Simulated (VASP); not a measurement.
# Cs3TeP3 (Pm-3m) in VASP: notebook

Cs3TeP3 is run at these levels: PBE; tasks: single point.

All numbers are computed with VASP 6.6.1; they aren't measurements. Logs are shortened: lines on timing, memory, paths and dates and some standing lists are left out, and cuts for length are marked.

## Step 1: The cell of the first run

It takes space group Pm-3m (No. 221, cubic). Conventional cell: a = 7.115 Å, b = 7.115 Å, c = 7.115 Å, α = 90.00°, β = 90.00°, γ = 90.00°. Within 4.7 Å of Cs (site symmetry 4/mmm) lie 2 Te at 3.56 Å and 4 P at 3.56 Å. Te (site symmetry m-3m) has 6 Cs at 3.56 Å within 4.7 Å. P (site symmetry 4/mmm) has 4 Cs at 3.56 Å within 4.7 Å.

The cell was generated, and may not be a known phase.

## Step 2: Single point, PBE

File INCAR:

```
ALGO     = Normal         # electronic algorithm
EDIFF    = 1E-6           # SCF threshold, eV
ENCUT    = 500            # plane-wave cutoff, eV
GGA      = PE             # functional
GGA_COMPAT= F            
ISIF     = 2              # what is computed and relaxed
ISMEAR   = 0              # smearing method
LASPH    = T              # aspherical terms in the spheres
LCHARG   = F              # write CHGCAR
LREAL    = F              # projectors in reciprocal space
LWAVE    = F              # write WAVECAR
NBANDS   = 33             # bands
NELM     = 120            # most SCF steps
PREC     = Accurate       # precision mode
SIGMA    = 0.2            # smearing width, eV
```

File KPOINTS:

```
k-points
0
Gamma
  3 3 3
```

File POSCAR:

```
Cs3TeP3
1.0
    7.1145842649      0.0000000000      0.0000000000
    0.0000000000      7.1145842649      0.0000000000
    0.0000000000      0.0000000000      7.1145842649
Cs Te P
3 1 3
Direct
    0.5000000000      0.0000000000      0.0000000000
    0.0000000000      0.5000000000      0.0000000000
    0.0000000000      0.0000000000      0.5000000000
    0.0000000000      0.0000000000      0.0000000000
    0.0000000000      0.5000000000      0.5000000000
    0.5000000000      0.0000000000      0.5000000000
    0.5000000000      0.5000000000      0.0000000000
```

Potentials or basis: VASP PAW PBE potentials, release 64 (Cs_sv, Te, P).

Started as:

```bash
cat potpaw_PBE.64/Cs_sv/POTCAR potpaw_PBE.64/Te/POTCAR potpaw_PBE.64/P/POTCAR > POTCAR
mpirun -np 1 vasp_std > vasp.out
```

OUTCAR:

```text
EDIFF = 1E-6
   ENCUT = 500
   GGA = PE
   ISIF = 2
   ISMEAR = 0
   LASPH = T
   LREAL = F
   NELM = 120
   PREC = Accurate

 ion  position               nearest neighbor table
   1  0.500  0.000  0.000-
   2  0.000  0.500  0.000-
   3  0.000  0.000  0.500-
   4  0.000  0.000  0.000-
   5  0.000  0.500  0.500-
   6  0.500  0.000  0.500-
   7  0.500  0.500  0.000-

  LATTYP: Found a simple cubic cell.
 ALAT       =     7.1145842649

  Lattice vectors:

 A1 = (   7.1145842649,   0.0000000000,   0.0000000000)
 A2 = (   0.0000000000,   7.1145842649,   0.0000000000)
 A3 = (   0.0000000000,   0.0000000000,   7.1145842649)

Analysis of symmetry for initial positions (statically):
=====================================================================
 Subroutine PRICEL returns:
 Original cell was already a primitive cell.

 Routine SETGRP: Setting up the symmetry group for a
 simple cubic supercell.

 Subroutine GETGRP returns: Found 48 space group operations
 (whereof 48 operations were pure point group operations)
 out of a pool of 48 trial point group operations.

The static configuration has the point symmetry O_h .

Analysis of symmetry for dynamics (positions and initial velocities):
=====================================================================
 Subroutine PRICEL returns:
 Original cell was already a primitive cell.

 Routine SETGRP: Setting up the symmetry group for a
 simple cubic supercell.

 Subroutine GETGRP returns: Found 48 space group operations
 (whereof 48 operations were pure point group operations)
 out of a pool of 48 trial point group operations.

The dynamic configuration has the point symmetry O_h .

 Subroutine INISYM returns: Found 48 space group operations
 (whereof 48 operations are pure point group operations),
 and found     1 'primitive' translations

----------------------------------------------------------------------------------------

                                     Primitive cell

[... 75 lines left out ...]
   LSORBIT =      F    spin-orbit coupling
   LASPH  =      T    aspherical Exc in radial PAW
   ENCUT  =  500.0 eV  36.75 Ry    6.06 a.u.  12.97 12.97 12.97*2*pi/ulx,y,z
   NELM   =    120;   NELMIN=  2; NELMDL= -5     # of ELM steps
   EDIFF  = 0.1E-05   stopping-criterion for ELM
   LREAL  =      F    real-space projection
   EDIFFG = 0.1E-04   stopping-criterion for IOM
   NSW    =      0    number of steps for IOM
   IBRION =     -1    ionic relax: 0-MD 1-quasi-New 2-CG
   NFREE  =      0    steps in history (QN), initial steepest desc. (CG)
   ISIF   =      2    stress and relaxation
   ISYM   =      2    0-nonsym 1-usesym 2-fastsym
   POTIM  = 0.5000    time-step for ionic-motion
   TEBEG  =    0.0;   TEEND  =   0.0 temperature during run
   PSTRESS=    0.0 pullay stress
   NELECT =      48.0000    total number of electrons
   NUPDOWN=      -1.0000    fix difference up-down
   EMIN   =  10.00;   EMAX   =-10.00  energy-range for DOS
   EFERMI =   0.00;   METHOD = LEGACY
   ISMEAR =     0;   SIGMA  =   0.20  broadening in eV -4-tet -1-fermi 0-gaus
   EFERMI_NEDOS =   21; number of points for ismear=-14 and -15
   IALGO  =     38    algorithm
   IMIX   =      4    mixing-type and parameters
     AMIX     =   0.40;   BMIX     =  1.00
     AMIX_MAG =   1.60;   BMIX_MAG =  1.00
  volume/ion in A,a.u.               =      51.45       347.17
  Fermi-wavevector in a.u.,A,eV,Ry     =   0.836256  1.580294  9.514873  0.699323
  Thomas-Fermi vector in A             =   1.949950
   LORBIT       =      0    0 simple, 1 ext, 2 COOP (PROOUT), +10 PAW based schemes
   GGA     = PE    functional components
   LHFCALC =     F    Hartree Fock is set to
   AEXX    =    0.0000 exact exchange contribution
   IVDW    =     0    specifies the selected vdW correction
   LEPSILON=     F    determine dielectric tensor
   LRPA    =     F    only Hartree local field effects (RPA)
 non-spin polarized calculation
 Gauss-broadening in eV      SIGMA  =   0.20
  energy-cutoff  :      500.00
  volume of cell :      360.12
 maximum number of plane-waves:      9150
 NGX is ok and might be reduce to    54
   NGX = 25   NGY = 25   NGZ = 25

 number of electron      47.9999989 magnetization

 Free energy of the ion-electron system (eV)
  ---------------------------------------------------
  ext. energy  EPLUGINS =         0.00000000
  ---------------------------------------------------
  free energy    TOTEN  =       -14.94056918 eV

  energy without entropy =      -14.50984928  energy(sigma->0) =      -14.72520923

 E-fermi :  -0.2228     XC(G=0):  -6.8900

 val. band max:       -0.2715089049   @ k =   0.3333   0.3333   0.0000
 cond. band min:      -0.2221725539   @ k =   0.3333   0.0000   0.0000
 fundamental gap:      0.0493363510
 Fermi energy:        -0.2228008999

 k-point     1 :       0.0000    0.0000    0.0000
  band No.  band energies     occupation
      1     -20.8186      2.00000
      2     -20.7905      2.00000
      3     -20.7905      2.00000
      4      -9.5110      2.00000
      5      -8.6305      2.00000
      6      -8.5407      2.00000
[... 133 lines left out ...]
     32       5.0724      0.00000
     33       5.7195      0.00000

------------------------ aborting loop because EDIFF is reached ----------------------------------------

  FORCE on cell =-STRESS in cart. coord.  units (eV):
  Direction    XX          YY          ZZ          XY          YZ          ZX
  --------------------------------------------------------------------------------------
  -------------------------------------------------------------------------------------
  Total        0.8493131      0.8493131      0.8493131     -0.0000000      0.0000000      0.0000000
  in kB        3.7785904      3.7785904      3.7785904     -0.0000000      0.0000000      0.0000000
  external PRESSURE =       3.7785904 kB  Pullay stress =       0.0000000 kB

 VOLUME and BASIS-vectors are now :
 -----------------------------------------------------------------------------
  energy-cutoff  :      500.00
  volume of cell :      360.12
      direct lattice vectors                 reciprocal lattice vectors
     7.114584265  0.000000000  0.000000000     0.140556351  0.000000000  0.000000000
     0.000000000  7.114584265  0.000000000     0.000000000  0.140556351  0.000000000
     0.000000000  0.000000000  7.114584265     0.000000000  0.000000000  0.140556351

 POSITION                                       TOTAL-FORCE (eV/Angst)
 -----------------------------------------------------------------------------------
      3.55729      0.00000      0.00000         0.000000      0.000000      0.000000
      0.00000      3.55729      0.00000         0.000000      0.000000      0.000000
      0.00000      0.00000      3.55729         0.000000      0.000000      0.000000
      0.00000      0.00000      0.00000         0.000000      0.000000      0.000000
      0.00000      3.55729      3.55729         0.000000      0.000000      0.000000
      3.55729      0.00000      3.55729         0.000000      0.000000      0.000000
      3.55729      3.55729      0.00000         0.000000      0.000000      0.000000
 -----------------------------------------------------------------------------------
    total drift:                                0.000000     -0.000000      0.000000

  FREE ENERGIE OF THE ION-ELECTRON SYSTEM (eV)
  ---------------------------------------------------
  free  energy   TOTEN  =       -14.9405691797 eV

  energy  without entropy=      -14.5098492825  energy(sigma->0) =      -14.72520923
```

stdout:

```text
POSCAR found type information on POSCAR CsTeP
 POSCAR found :  3 types and       7 ions
 scaLAPACK will be used
 LDA part: xc-table for (Slater+PW92), standard interpolation
 POSCAR, INCAR and KPOINTS ok, starting setup
 FFT: planning ... GRIDC
 FFT: planning ... GRID_SOFT
 FFT: planning ... GRID
 WAVECAR not read
 entering main loop
```

Wall time 1.7 min (1 thread of Intel Xeon 8481C, shared host); peak memory 0.42 GiB.

What came out:

```yaml
Free_energy: -14.9406 eV
Pressure: 0.4 GPa
Band_gap_on_the_k_mesh: zero (bands 24 and 25 overlap by 0.47 eV)
```

Caveat: spin-orbit coupling is left out, which moves the levels of the heavy elements.

## Step 3: Single point, PBE

This run uses another cell than the first one, of 49.58 Å³/atom.

File INCAR:

```
PREC     = Accurate       # precision mode
ENCUT    = 500            # plane-wave cutoff, eV
EDIFF    = 1E-6           # SCF threshold, eV
ISMEAR   = 0              # smearing method
SIGMA    = 0.2            # smearing width, eV
LREAL    = F              # projectors in reciprocal space
LASPH    = T              # aspherical terms in the spheres
NELM     = 120            # most SCF steps
ALGO     = Normal         # electronic algorithm
ISIF     = 2              # what is computed and relaxed
LWAVE    = F              # write WAVECAR
LCHARG   = F              # write CHGCAR
GGA      = PE             # functional
NBANDS   = 33             # bands
GGA_COMPAT= F
```

File KPOINTS:

```
Automatic mesh
0
Gamma
  3 3 3
```

File POSCAR:

```
Cs3TeP3
1.0
    7.0276804356      0.0000000000      0.0000000000
    0.0000000000      7.0276804356      0.0000000000
    0.0000000000      0.0000000000      7.0276804356
Cs Te P
3 1 3
Direct
    0.0000000000      0.5000000000      0.5000000000
    0.5000000000      0.0000000000      0.5000000000
    0.5000000000      0.5000000000      0.0000000000
    0.5000000000      0.5000000000      0.5000000000
    0.0000000000      0.0000000000      0.5000000000
    0.5000000000      0.0000000000      0.0000000000
    0.0000000000      0.5000000000      0.0000000000
```

Potentials or basis: VASP PAW PBE potentials, release 64 (Cs_sv, Te, P).

Started as:

```bash
cat potpaw_PBE.64/Cs_sv/POTCAR potpaw_PBE.64/Te/POTCAR potpaw_PBE.64/P/POTCAR > POTCAR
mpirun -np 1 vasp_std > vasp.out
```

Wall time 79 s (1 thread of Intel Xeon (Emerald Rapids), shared host); peak memory 0.41 GiB.

Results (log left out):

```yaml
Free_energy: -14.8978 eV
Pressure: 0.7 GPa
Band_gap_on_the_k_mesh: zero (bands 24 and 25 overlap by 0.53 eV)
```

Levels at points of the mesh, in eV from the Fermi level:
| k point | band 20 | band 21 | band 22 | band 23 | band 24 | band 25 | band 26 | band 27 |
| --- | --- | --- | --- | --- | --- | --- | --- | --- |
| (0.00, 0.00, 0.00) | 0.11 | 0.11 | 0.11 | 0.34 | 0.34 | 0.34 | 0.41 | 0.41 |

Caveat: spin-orbit coupling is left out, which moves the levels of the heavy elements.

The gap in the log of VASP goes by the Fermi energy; the results here count the filled bands.